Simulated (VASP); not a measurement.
# Cl (Cmce) in VASP: a series of runs, part 2 of 2

VASP 6.6.1. Earlier steps stand in the parts before.

## 4. Relaxation of cell and atoms, PBE, target pressure 20 GPa, at which the enthalpy is minimised

INCAR reads:

```
ALGO = Normal ; EDIFF = 1E-7
EDIFFG = -0.01 ; ENCUT = 600
GGA = PE ; IBRION = 2
ISIF = 3 ; ISMEAR = -1
LASPH = True ; LCHARG = False
LREAL = False ; LWAVE = False
NELM = 60 ; NSW = 60
PREC = Accurate ; PSTRESS = 200.0
SIGMA = 0.05
```

KPOINTS reads:

```
k-points
0
Gamma
  7 7 4
```

POSCAR reads:

```
Cl
1.0
    3.1450000000     -2.2500000000      0.0000000000
    3.1450000000      2.2500000000      0.0000000000
    0.0000000000      0.0000000000      8.2100000000
Cl
4
Direct
    0.3700000000      0.6300000000      0.4000000000
    0.1300000000      0.8700000000      0.9000000000
    0.6300000000      0.3700000000      0.6000000000
    0.8700000000      0.1300000000      0.1000000000
```

Potentials or basis: VASP PAW PBE potentials, release 64 (Cl).

Launch:

```bash
cat potpaw_PBE.64/Cl/POTCAR > POTCAR
mpirun -np 1 vasp_std > vasp.out
```

OUTCAR:

```text
EDIFF = 1E-7
   EDIFFG = -0.01
   ENCUT = 600
   GGA = PE
   IBRION = 2
   ISIF = 3
   ISMEAR = -1
   LASPH = True
   LREAL = False
   NELM = 60
   NSW = 60
   PREC = Accurate
   PSTRESS = 200.0

 ion  position               nearest neighbor table
   1  0.370  0.630  0.400-   3 2.02
   2  0.130  0.870  0.900-   4 2.02
   3  0.630  0.370  0.600-   1 2.02
   4  0.870  0.130  0.100-   2 2.02

  LATTYP: Found a base centered orthorhombic cell.
 ALAT       =     4.5000000000
 B/A-ratio  =     1.3977777778
 C/A-ratio  =     1.8244444444

  Lattice vectors:

 A1 = (  -3.1450000000,  -2.2500000000,   0.0000000000)
 A2 = (   3.1450000000,  -2.2500000000,   0.0000000000)
 A3 = (   0.0000000000,   0.0000000000,   8.2100000000)

Analysis of symmetry for initial positions (statically):
=====================================================================
 Subroutine PRICEL returns:
 Original cell was already a primitive cell.

 Routine SETGRP: Setting up the symmetry group for a
 base centered orthorhombic supercell.

 Subroutine GETGRP returns: Found  8 space group operations
 (whereof  4 operations were pure point group operations)
 out of a pool of  8 trial point group operations.

The static configuration has the point symmetry C_2h.
 The point group associated with its full space group is D_2h.
[... 174 lines left out ...]
  Total        0.9070698      0.0891338     -0.2762505      0.0000000     -0.0000000      0.0000000
  in kB       12.5076285      1.2290698     -3.8092309      0.0000000     -0.0000000      0.0000000
  external PRESSURE =    -196.6908442 kB  Pullay stress =     200.0000000 kB
[... 67 lines left out ...]
--------------------------------------- Ionic step        3  -------------------------------------------

 number of electron      28.0000001 magnetization

 E-fermi :   3.5251     XC(G=0):  -9.1069

 val. band max:        2.4142893023   @ k =   0.4286  -0.0000   0.5000
 cond. band min:       5.9776885697   @ k =   0.4286   0.4286   0.5000
 fundamental gap:      3.5633992674
 Fermi energy:         3.5250804535

 k-point     1 :       0.0000    0.0000    0.0000
  band No.  band energies     occupation
      1     -16.7180      2.00000
      2     -16.3816      2.00000
      3     -10.7785      2.00000
      4      -9.4517      2.00000
      5      -4.5700      2.00000
      6      -2.9203      2.00000
[... 530 lines left out ...]
  energy  without entropy=       -5.9398113068  energy(sigma->0) =       -5.93981131

  enthalpy is  TOTEN    =         4.7585990662 eV   P V=       10.6984103731

[... ionic steps 4 to 17 ...]

--------------------------------------- Ionic step       18  -------------------------------------------

 number of electron      28.0000001 magnetization

------------------------ aborting loop because EDIFF is reached ----------------------------------------
[... 75 lines left out ...]
--------------------------------------- Ionic step       20  -------------------------------------------

 number of electron      28.0000001 magnetization

 Free energy of the ion-electron system (eV)
  ---------------------------------------------------
  ext. energy  EPLUGINS =         0.00000000
  ---------------------------------------------------
  free energy    TOTEN  =        -5.58439262 eV

  energy without entropy =       -5.58439262  energy(sigma->0) =       -5.58439262

 E-fermi :   5.8758     XC(G=0): -10.4831

 val. band max:        4.9394541664   @ k =   0.0000   0.0000   0.0000
 cond. band min:       6.8121420407   @ k =   0.4286   0.4286   0.2500
 fundamental gap:      1.8726878743
 Fermi energy:         5.8757750683

 k-point     1 :       0.0000    0.0000    0.0000
  band No.  band energies     occupation
      1     -13.6172      2.00000
      2     -12.5304      2.00000
      3     -10.1468      2.00000
      4      -7.3233      2.00000
      5      -2.4366      2.00000
      6       0.6837      2.00000
[... 530 lines left out ...]
  energy  without entropy=       -5.5843926163  energy(sigma->0) =       -5.58439262

  enthalpy is  TOTEN    =         2.8753941892 eV   P V=        8.4597868066

 reached required accuracy - stopping structural energy minimisation
```

CONTCAR:

```text
Cl
   1.00000000000000
     2.6373727611096252   -1.7293109678673340    0.0000000000000000
     2.6373727611096252    1.7293109678673340   -0.0000000000000000
     0.0000000000000000    0.0000000000000000    7.4295993969086229
  Cl
     4
Direct
     0.3464676317619338    0.6535323682380660    0.3840719628593402
     0.1535323682380661    0.8464676317619340    0.8840719628593403
     0.6535323682380660    0.3464676317619338    0.6159280371406597
     0.8464676317619340    0.1535323682380661    0.1159280371406597

  0.00000000E+00  0.00000000E+00  0.00000000E+00
  0.00000000E+00  0.00000000E+00  0.00000000E+00
  0.00000000E+00  0.00000000E+00  0.00000000E+00
  0.00000000E+00  0.00000000E+00  0.00000000E+00
```

Wall time 9.2 min (1 thread of Intel Xeon 6975P-C (Granite Rapids), shared host); peak memory 0.31 GiB.

What came out:

* Free energy: -5.5844 eV
* Relaxed volume: 16.94 Å³/atom
* Relaxed cell: a = 3.154 Å, b = 3.154 Å, c = 7.430 Å, α = 90.00°, β = 90.00°, γ = 66.51°
* Space group after relaxing (to 0.1 Å): Cmce (No. 64)
* Energy change on relaxing (the run minimises the enthalpy): +432.4 meV/atom
* Ionic steps: 20
* Pressure after relaxing: 20.0 GPa
* Largest force after relaxing: 0.003 eV/Å
* Band gap on the k mesh: 1.87 eV (least direct gap 2.21 eV)

Forces in eV/Å, atoms in the order of the input:
```
Cl   0.000  0.002 -0.003
Cl   0.000 -0.002 -0.003
Cl   0.000 -0.002  0.003
Cl   0.000  0.002  0.003
```

The path:
| step | energy change (eV) | largest force (eV/Å) | pressure (GPa) | volume (Å³) |
| --- | --- | --- | --- | --- |
| 1 | 0.0000 | 0.1750 | 0.33 | 116.19 |
| 2 | 5.8520 | 14.4299 | 58.81 | 65.94 |
| 3 | 1.3743 | 5.3007 | 17.81 | 85.70 |
| 4 | 2.1843 | 0.7437 | 26.62 | 65.21 |
| 5 | 2.0326 | 0.9337 | 25.26 | 66.35 |
| 6 | 1.4229 | 0.0972 | 15.93 | 70.96 |
| 7 | 1.6316 | 0.2879 | 19.33 | 69.08 |
| 8 | 1.6736 | 0.1902 | 19.60 | 68.64 |
| 9 | 1.8210 | 0.1764 | 20.64 | 67.31 |
| 10 | 1.7909 | 0.0988 | 20.59 | 67.44 |
| 11 | 1.7544 | 0.0672 | 20.62 | 67.66 |
| 12 | 1.6548 | 0.1628 | 18.67 | 68.45 |
| 13 | 1.7012 | 0.0703 | 19.60 | 68.06 |
| 14 | 1.7247 | 0.0742 | 19.80 | 67.86 |
| 15 | 1.7792 | 0.0846 | 20.25 | 67.40 |
| 16 | 1.7676 | 0.0413 | 20.36 | 67.48 |
| 17 | 1.7584 | 0.0622 | 20.46 | 67.55 |
| 18 | 1.6750 | 0.0644 | 19.16 | 68.22 |
| 19 | 1.7267 | 0.0155 | 19.97 | 67.80 |
| 20 | 1.7298 | 0.0034 | 20.01 | 67.77 |

Final structure:
```
Cl
1.0
     2.63737   -1.72931    0.00000
     2.63737    1.72931    0.00000
     0.00000    0.00000    7.42960
Cl
4
Direct
  0.34647 0.65353 0.38407
  0.15353 0.84647 0.88407
  0.65353 0.34647 0.61593
  0.84647 0.15353 0.11593
```

Levels at points of the mesh, in eV from the valence-band top:
```
           k point  band 12  band 13  band 14  band 15  band 16  band 17
(0.00, 0.00, 0.00)    -1.12    -0.05     0.00     2.21     3.33     6.93
(0.00, 0.00, 0.50)    -1.56    -0.02    -0.02     2.58     2.58     8.21
```

Caveat: the cell is relaxed towards a set pressure, so the run minimises the enthalpy, not the energy; the volume moved by over 15 % at a fixed basis, so the end points are rough; this functional lacks dispersion, which holds the molecules together, so the pressure and a relaxed volume are unreliable. A hybrid or GW would open this gap; PBE tends to underestimate it.

## 5. Relaxation of cell and atoms, PBE, target pressure 30 GPa, at which the enthalpy is minimised

INCAR reads:

```
SYSTEM = Cl
  ALGO = Normal
  EDIFF = 1E-7
  EDIFFG = -0.01
  ENCUT = 600
  GGA = PE
  IBRION = 2
  ISIF = 3
  ISMEAR = -1
  LASPH = .True.
  LCHARG = .False.
  LREAL = .False.
  LWAVE = .False.
  NELM = 60
  NSW = 60
  PREC = Accurate
  PSTRESS = 300.0
  SIGMA = 0.05
```

KPOINTS reads:

```
k-points
0
Gamma
  7 7 4
  0 0 0
```

POSCAR is that of step 4.

Launch:

```bash
cat potpaw_PBE.64/Cl/POTCAR > POTCAR
mpirun -np 1 vasp_std > vasp.out
```

It took 12 min on 1 thread of Intel Xeon 6975P-C (Granite Rapids), shared host; peak memory 0.31 GiB.

Results (log left out):

- Free energy: -4.6941 eV
- Relaxed volume: 15.50 Å³/atom
- Relaxed cell: a = 3.042 Å, b = 3.042 Å, c = 7.291 Å, α = 90.00°, β = 90.00°, γ = 66.76°
- Space group after relaxing (to 0.1 Å): Cmce (No. 64)
- Energy change on relaxing (the run minimises the enthalpy): +655.0 meV/atom
- Ionic steps: 23
- Pressure after relaxing: 30.0 GPa
- Largest force after relaxing: 0.003 eV/Å
- Band gap on the k mesh: 1.73 eV (least direct gap 2.27 eV)

Forces on the atoms (eV/Å):
```
Cl   0.000 -0.001 -0.003
Cl   0.000  0.001 -0.003
Cl   0.000  0.001  0.003
Cl   0.000 -0.001  0.003
```

Step by step:
| step | energy change (eV) | largest force (eV/Å) | pressure (GPa) | volume (Å³) |
| --- | --- | --- | --- | --- |
| 1 | 0.0000 | 0.1750 | 0.33 | 116.19 |
| 2 | 18.7404 | 34.5501 | 188.30 | 47.17 |
| 3 | 1.9022 | 6.4853 | 22.99 | 81.15 |
| 4 | 2.2904 | 7.3529 | 26.65 | 78.72 |
| 5 | 6.4290 | 1.6310 | 69.56 | 50.32 |
| 6 | 2.9325 | 1.4830 | 36.34 | 61.45 |
| 7 | 3.1295 | 1.1840 | 38.17 | 60.33 |
| 8 | 1.9319 | 0.3204 | 20.68 | 66.78 |
| 9 | 2.4618 | 0.3941 | 28.85 | 63.36 |
| 10 | 2.5467 | 0.2449 | 29.43 | 62.76 |
| 11 | 2.7705 | 0.2669 | 31.12 | 61.43 |
| 12 | 2.7206 | 0.1452 | 30.87 | 61.58 |
| 13 | 2.6697 | 0.0864 | 30.68 | 61.78 |
| 14 | 2.6727 | 0.0670 | 30.69 | 61.77 |
| 15 | 2.5711 | 0.1238 | 29.08 | 62.30 |
| 16 | 2.5897 | 0.1081 | 29.37 | 62.20 |
| 17 | 2.5941 | 0.0897 | 29.47 | 62.16 |
| 18 | 2.6150 | 0.0426 | 29.76 | 62.01 |
| 19 | 2.6240 | 0.0298 | 29.85 | 61.96 |
| 20 | 2.6539 | 0.0614 | 30.62 | 61.80 |
| 21 | 2.6360 | 0.0187 | 30.17 | 61.90 |
| 22 | 2.6128 | 0.0038 | 29.91 | 62.02 |
| 23 | 2.6201 | 0.0034 | 29.99 | 61.98 |

Final structure:
```
CELL_PARAMETERS angstrom
2.53984 -1.67346 0.00000
2.53984 1.67346 0.00000
0.00000 0.00000 7.29148
ATOMIC_POSITIONS crystal
Cl 0.33980 0.66020 0.38275
Cl 0.16020 0.83980 0.88275
Cl 0.66020 0.33980 0.61725
Cl 0.83980 0.16020 0.11725
```

Levels at points of the mesh, in eV from the valence-band top:
```csv
k point,band 11,band 12,band 13,band 14,band 15,band 16,band 17,band 18
"(0.00, 0.00, 0.00)",-1.33,-1.32,0.00,0.00,2.27,3.43,6.51,7.71
"(0.00, 0.00, 0.50)",-1.41,-1.41,0.00,0.00,2.61,2.61,8.00,8.00
```

Caveat: the cell is relaxed towards a set pressure, so the run minimises the enthalpy, not the energy; the volume moved by over 15 % at a fixed basis, so the end points are rough; this functional lacks dispersion, which holds the molecules together, so the pressure and a relaxed volume are unreliable. A k mesh can miss the band edges.

## 6. The runs side by side

```csv
task,level,cell,cutoff (eV),gap on the mesh (eV),pressure (GPa)
single point,PBE+D3(BJ),as given,520,2.54,-0.7
relaxation of cell and atoms,PBE+D3(BJ),relaxed,600,2.35,0.0
relaxation of cell and atoms,PBE,relaxed to 20 GPa,600,1.87,20.0
relaxation of cell and atoms,PBE,relaxed to 30 GPa,600,1.73,30.0
```

Alike in all rows: potentials or basis VASP PAW PBE potentials, release 64 (Cl); no spin polarisation; k mesh 7 × 7 × 4; smearing fermi-dirac 0.05 eV.

Caveats: the cell is relaxed towards a set pressure, so the run minimises the enthalpy, not the energy (at least some runs); the volume moved by over 15 % at a fixed basis, so the end points are rough (at least some runs); this functional lacks dispersion, which holds the molecules together, so the pressure and a relaxed volume are unreliable (at least some runs); three body term missing (at least some runs).

Total energies depend on the potentials used, so only differences within one code and one set of settings carry meaning.
